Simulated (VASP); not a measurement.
# In2Au (I4/mmm) in VASP: further runs, part 2 of 2

VASP 6.6.1. Earlier steps stand in the parts before.

## Step 4: Single point, LDA (zz strain of +1 %)

INCAR

```
  PREC = Accurate
  ENCUT = 520
  EDIFF = 1E-7
  ISMEAR = -1
  SIGMA = 0.05
  LREAL = F
  LASPH = T
  NELM = 80
  ALGO = Normal
  ISIF = 2
  LWAVE = F
  LCHARG = F
  GGA = CA
  NBANDS = 26
```

KPOINTS

```
regular mesh
0
Gamma
  10 10 10
```

POSCAR

```
In2Au
1.0
    0.0000000000      3.2510000000      3.2835100000
    3.2510000000      0.0000000000      3.2835100000
    3.2510000000      3.2510000000      0.0000000000
In Au
2 1
Direct
    0.2500000000      0.2500000000      0.2500000000
    0.7500000000      0.7500000000      0.7500000000
    0.0000000000      0.0000000000      0.0000000000
```

Potentials or basis: VASP PAW LDA potentials, release 64 (In_d, Au).

Command:

```console
cat potpaw_LDA.64/In_d/POTCAR potpaw_LDA.64/Au/POTCAR > POTCAR
mpirun -np 1 vasp_std > vasp.out
```

OUTCAR:

```text
PREC = Accurate
   ENCUT = 520
   EDIFF = 1E-7
   ISMEAR = -1
   LREAL = F
   LASPH = T
   NELM = 80
   ISIF = 2
   GGA = CA

 ion  position               nearest neighbor table
   1  0.250  0.250  0.250-   3 2.82   3 2.82   3 2.82   3 2.82   2 3.25   2 3.25   2 3.25   2 3.25
                             2 3.28   2 3.28
   2  0.750  0.750  0.750-   3 2.82   3 2.82   3 2.82   3 2.82   1 3.25   1 3.25   1 3.25   1 3.25
                             1 3.28   1 3.28
   3  0.000  0.000  0.000-   1 2.82   2 2.82   2 2.82   2 2.82   2 2.82   1 2.82   1 2.82   1 2.82

  LATTYP: Found a body centered tetragonal cell.
[... 886 lines left out ...]
     26      17.7538      0.00000

 [... further k-points ...]
[... 5 lines left out ...]
  --------------------------------------------------------------------------------------
  -------------------------------------------------------------------------------------
  Total       -0.7729622     -0.7729622     -0.9133197      0.0000000      0.0000000      0.0000000
  in kB      -17.8429458    -17.8429458    -21.0829381      0.0000000      0.0000000      0.0000000
  external PRESSURE =     -18.9229432 kB  Pullay stress =       0.0000000 kB

 VOLUME and BASIS-vectors are now :
 -----------------------------------------------------------------------------
  energy-cutoff  :      520.00
  volume of cell :       69.41
      direct lattice vectors                 reciprocal lattice vectors
     0.000000000  3.251000000  3.283510000    -0.153798831  0.153798831  0.152276070
     3.251000000  0.000000000  3.283510000     0.153798831 -0.153798831  0.152276070
     3.251000000  3.251000000  0.000000000     0.153798831  0.153798831 -0.152276070

 POSITION                                       TOTAL-FORCE (eV/Angst)
 -----------------------------------------------------------------------------------
      1.62550      1.62550      1.64176        -0.000000     -0.000000      0.000000
      4.87650      4.87650      4.92527         0.000000      0.000000     -0.000000
      0.00000      0.00000      0.00000         0.000000      0.000000      0.000000
 -----------------------------------------------------------------------------------
    total drift:                                0.000000      0.000000      0.000000

  FREE ENERGIE OF THE ION-ELECTRON SYSTEM (eV)
  ---------------------------------------------------
  free  energy   TOTEN  =       -11.6835380866 eV

  energy  without entropy=      -11.6734202421  energy(sigma->0) =      -11.67847916
```

stdout:

```text
POSCAR found type information on POSCAR InAu
 POSCAR found :  2 types and       3 ions
 scaLAPACK will be used
 LDA part: xc-table for (Slater(with rela. corr.)+CA(PZ))
 , standard interpolation
 POSCAR, INCAR and KPOINTS ok, starting setup
 FFT: planning ... GRIDC
 FFT: planning ... GRID_SOFT
 FFT: planning ... GRID
 WAVECAR not read
 entering main loop
```

Run time: 95 s. Hardware: 1 thread of AMD EPYC 9R45 (Zen 5), shared host; peak memory 0.26 GiB.

What came out:

* Free energy: -11.6835 eV
* Pressure: -1.9 GPa
* Band gap on the k mesh: zero (an odd number of electrons rules out a gap without spin polarisation)

Caveat: the cell differs from its parent crystal (zz strain of +1 %); spin-orbit coupling is left out, which moves the levels of the heavy elements.

## Step 5: Single point, LDA (zz strain of +2 %)

INCAR

```
SYSTEM = In2Au
ALGO     = Normal         ! electronic algorithm
EDIFF    = 1E-6           ! SCF threshold, eV
ENCUT    = 520            ! plane-wave cutoff, eV
GGA      = CA             ! functional
ISIF     = 2              ! what is computed and relaxed
ISMEAR   = -1             ! smearing method
LASPH    = .True.         ! aspherical terms in the spheres
LCHARG   = .False.        ! write CHGCAR
LREAL    = .False.        ! projectors in reciprocal space
LWAVE    = .False.        ! write WAVECAR
NBANDS   = 26             ! bands
NELM     = 80             ! most SCF steps
PREC     = Accurate       ! precision mode
SIGMA    = 0.05           ! smearing width, eV
```

KPOINTS

```
k-points
0
Gamma
  10 10 10
  0 0 0
```

POSCAR

```
In2Au
1.0
    0.0000000000      3.2510000000      3.3160200000
    3.2510000000      0.0000000000      3.3160200000
    3.2510000000      3.2510000000      0.0000000000
In Au
2 1
Direct
    0.2500000000      0.2500000000      0.2500000000
    0.7500000000      0.7500000000      0.7500000000
    0.0000000000      0.0000000000      0.0000000000
```

Potentials or basis: VASP PAW LDA potentials, release 64 (In_d, Au).

Command:

```console
cat potpaw_LDA.64/In_d/POTCAR potpaw_LDA.64/Au/POTCAR > POTCAR
mpirun -np 1 vasp_std > vasp.out
```

OUTCAR:

```text
SYSTEM = In2Au
   EDIFF = 1E-6
   ENCUT = 520
   GGA = CA
   ISIF = 2
   ISMEAR = -1
   LASPH = .True.
   LREAL = .False.
   NELM = 80
   PREC = Accurate

 ion  position               nearest neighbor table
   1  0.250  0.250  0.250-   3 2.83   3 2.83   3 2.83   3 2.83   2 3.25   2 3.25   2 3.25   2 3.25
                             2 3.32   2 3.32
   2  0.750  0.750  0.750-   3 2.83   3 2.83   3 2.83   3 2.83   1 3.25   1 3.25   1 3.25   1 3.25
                             1 3.32   1 3.32
   3  0.000  0.000  0.000-   2 2.83   2 2.83   2 2.83   1 2.83   2 2.83   1 2.83   1 2.83   1 2.83

  LATTYP: Found a body centered tetragonal cell.
 ALAT       =     4.5976082913
 C/A-ratio  =     1.4424978336

  Lattice vectors:

 A1 = (  -3.2510000000,   0.0000000000,   3.3160200000)
 A2 = (   3.2510000000,   0.0000000000,   3.3160200000)
 A3 = (   0.0000000000,   3.2510000000,  -3.3160200000)

Analysis of symmetry for initial positions (statically):
=====================================================================
 Subroutine PRICEL returns:
 Original cell was already a primitive cell.

 Routine SETGRP: Setting up the symmetry group for a
 body centered tetragonal supercell.

 Subroutine GETGRP returns: Found 16 space group operations
 (whereof 16 operations were pure point group operations)
 out of a pool of 16 trial point group operations.

The static configuration has the point symmetry D_4h.

Analysis of symmetry for dynamics (positions and initial velocities):
=====================================================================
 Subroutine PRICEL returns:
 Original cell was already a primitive cell.

 Routine SETGRP: Setting up the symmetry group for a
 body centered tetragonal supercell.

 Subroutine GETGRP returns: Found 16 space group operations
 (whereof 16 operations were pure point group operations)
 out of a pool of 16 trial point group operations.

The dynamic configuration has the point symmetry D_4h.

[... 109 lines left out ...]
   TEBEG  =    0.0;   TEEND  =   0.0 temperature during run
   PSTRESS=    0.0 pullay stress
   NELECT =      37.0000    total number of electrons
   NUPDOWN=      -1.0000    fix difference up-down
   EMIN   =  10.00;   EMAX   =-10.00  energy-range for DOS
   EFERMI =   0.00;   METHOD = LEGACY
   ISMEAR =    -1;   SIGMA  =   0.05  broadening in eV -4-tet -1-fermi 0-gaus
   EFERMI_NEDOS =   21; number of points for ismear=-14 and -15
   IALGO  =     38    algorithm
   IMIX   =      4    mixing-type and parameters
     AMIX     =   0.40;   BMIX     =  1.00
     AMIX_MAG =   1.60;   BMIX_MAG =  1.00
  volume/ion in A,a.u.               =      23.36       157.67
  Fermi-wavevector in a.u.,A,eV,Ry     =   1.323067  2.500233 23.817070  1.750505
  Thomas-Fermi vector in A             =   2.452702
   LORBIT       =      0    0 simple, 1 ext, 2 COOP (PROOUT), +10 PAW based schemes
   GGA     = CA    functional components
   LHFCALC =     F    Hartree Fock is set to
   AEXX    =    0.0000 exact exchange contribution
   IVDW    =     0    specifies the selected vdW correction
   LEPSILON=     F    determine dielectric tensor
   LRPA    =     F    only Hartree local field effects (RPA)
 non-spin polarized calculation
  energy-cutoff  :      520.00
  volume of cell :       70.09
 maximum number of plane-waves:      1908
   NGX = 17   NGY = 17   NGZ = 17

 number of electron      36.9999998 magnetization

 Free energy of the ion-electron system (eV)
  ---------------------------------------------------
  ext. energy  EPLUGINS =         0.00000000
  ---------------------------------------------------
  free energy    TOTEN  =       -11.67316201 eV

  energy without entropy =      -11.66309913  energy(sigma->0) =      -11.66813057

 E-fermi :   7.5989     XC(G=0): -10.9404

 val. band max:        7.5712852192   @ k =  -0.3000   0.3000   0.0000
 cond. band min:       7.6005309158   @ k =  -0.4000   0.0000   0.2000
 fundamental gap:      0.0292456966
 Fermi energy:         7.5989226851

 k-point     1 :       0.0000    0.0000    0.0000
  band No.  band energies     occupation
      1      -7.1933      2.00000
      2      -7.1637      2.00000
      3      -7.0436      2.00000
      4      -7.0252      2.00000
      5      -7.0252      2.00000
      6      -6.7672      2.00000
[... 685 lines left out ...]
     25      17.2647      0.00000
     26      17.5154      0.00000

 [... further k-points ...]
[... 5 lines left out ...]
  --------------------------------------------------------------------------------------
  -------------------------------------------------------------------------------------
  Total       -1.0055939     -1.0055939     -1.2696261      0.0000000      0.0000000      0.0000000
  in kB      -22.9854046    -22.9854046    -29.0205310      0.0000000      0.0000000      0.0000000
  external PRESSURE =     -24.9971134 kB  Pullay stress =       0.0000000 kB

 VOLUME and BASIS-vectors are now :
 -----------------------------------------------------------------------------
  energy-cutoff  :      520.00
  volume of cell :       70.09
      direct lattice vectors                 reciprocal lattice vectors
     0.000000000  3.251000000  3.316020000    -0.153798831  0.153798831  0.150783168
     3.251000000  0.000000000  3.316020000     0.153798831 -0.153798831  0.150783168
     3.251000000  3.251000000  0.000000000     0.153798831  0.153798831 -0.150783168

 POSITION                                       TOTAL-FORCE (eV/Angst)
 -----------------------------------------------------------------------------------
      1.62550      1.62550      1.65801        -0.000000     -0.000000     -0.000000
      4.87650      4.87650      4.97403         0.000000      0.000000      0.000000
      0.00000      0.00000      0.00000         0.000000      0.000000     -0.000000
 -----------------------------------------------------------------------------------
    total drift:                                0.000000      0.000000      0.000000

  FREE ENERGIE OF THE ION-ELECTRON SYSTEM (eV)
  ---------------------------------------------------
  free  energy   TOTEN  =       -11.6731620071 eV

  energy  without entropy=      -11.6630991342  energy(sigma->0) =      -11.66813057
```

OSZICAR:

```text
N       E                     dE             d eps       ncg     rms          rms(c)
DAV:   1     0.339458716847E+03    0.33946E+03   -0.17658E+04  5328   0.187E+03
DAV:   2     0.183423133711E+02   -0.32112E+03   -0.30826E+03  5412   0.435E+02
DAV:   3    -0.114468189191E+02   -0.29789E+02   -0.29268E+02  6144   0.147E+02
DAV:   4    -0.123730874504E+02   -0.92627E+00   -0.92395E+00  6454   0.262E+01
DAV:   5    -0.124159009779E+02   -0.42814E-01   -0.42810E-01  7780   0.512E+00    0.813E+00
DAV:   6    -0.117535022185E+02    0.66240E+00   -0.27254E+00  5618   0.123E+01    0.460E+00
DAV:   7    -0.116953275929E+02    0.58175E-01   -0.14431E-01  7256   0.446E+00    0.263E+00
DAV:   8    -0.116744853713E+02    0.20842E-01   -0.37889E-02  7030   0.208E+00    0.260E-01
DAV:   9    -0.116731961288E+02    0.12892E-02   -0.58424E-03  7234   0.107E+00    0.236E-01
DAV:  10    -0.116731617554E+02    0.34373E-04   -0.52157E-04  6226   0.240E-01    0.513E-02
DAV:  11    -0.116731604136E+02    0.13418E-05   -0.20095E-05  7948   0.424E-02    0.166E-02
DAV:  12    -0.116731620179E+02   -0.16043E-05   -0.35174E-06  4950   0.134E-02    0.440E-03
DAV:  13    -0.116731620071E+02    0.10794E-07   -0.45340E-07  3182   0.730E-03
   1 F= -.11673162E+02 E0= -.11668131E+02  d E =-.100629E-01
```

Run time: 95 s. Hardware: 1 thread of AMD EPYC 9R45 (Zen 5), shared host; peak memory 0.27 GiB.

What came out:

```
Free energy            : -11.6732 eV
Pressure               : -2.5 GPa
Band gap on the k mesh : zero (an odd number of electrons rules out a gap without spin polarisation)
```

Levels at points of the mesh, in eV from the Fermi level:
```
           k point  band 17  band 18  band 19  band 20  band 21  band 22
(0.00, 0.00, 0.00)     0.10     2.97     2.97     3.20     3.56     3.82
(0.50, 0.00, 0.00)    -4.60     0.81     0.96     1.60     2.74     3.57
(0.50, 0.50, 0.00)    -4.23    -1.75    -1.75    -0.26     2.54     8.86
(0.50, 0.00, 0.50)    -4.16    -1.91    -1.78    -0.43     2.39     8.57
```

Caveat: the cell differs from its parent crystal (zz strain of +2 %); spin-orbit coupling is left out, which moves the levels of the heavy elements.

## Step 6: The runs side by side

| cell | gap on the mesh (eV) | pressure (GPa) |
| --- | --- | --- |
| a = 4.552, b = 4.552, c = 4.598 Å, angles 59.7, 59.7, 60.7°, 3 atoms | none | 0.3 |
| a = 4.575, b = 4.575, c = 4.598 Å, angles 59.8, 59.8, 60.3°, 3 atoms | none | -0.5 |
| a = 4.621, b = 4.621, c = 4.598 Å, angles 60.2, 60.2, 59.7°, 3 atoms | none | -1.9 |
| a = 4.644, b = 4.644, c = 4.598 Å, angles 60.3, 60.3, 59.3°, 3 atoms | none | -2.5 |

Alike in all rows: task single point; level LDA; potentials or basis VASP PAW LDA potentials, release 64 (In_d, Au); no spin polarisation; k mesh 10 × 10 × 10; cutoff (eV) 520; smearing fermi-dirac 0.05 eV.

Caveats: spin-orbit coupling is left out, which moves the levels of the heavy elements.

Absolute energies hang on the potentials; compare differences alone.

The gap in the log of VASP goes by the Fermi energy; the results here count the filled bands.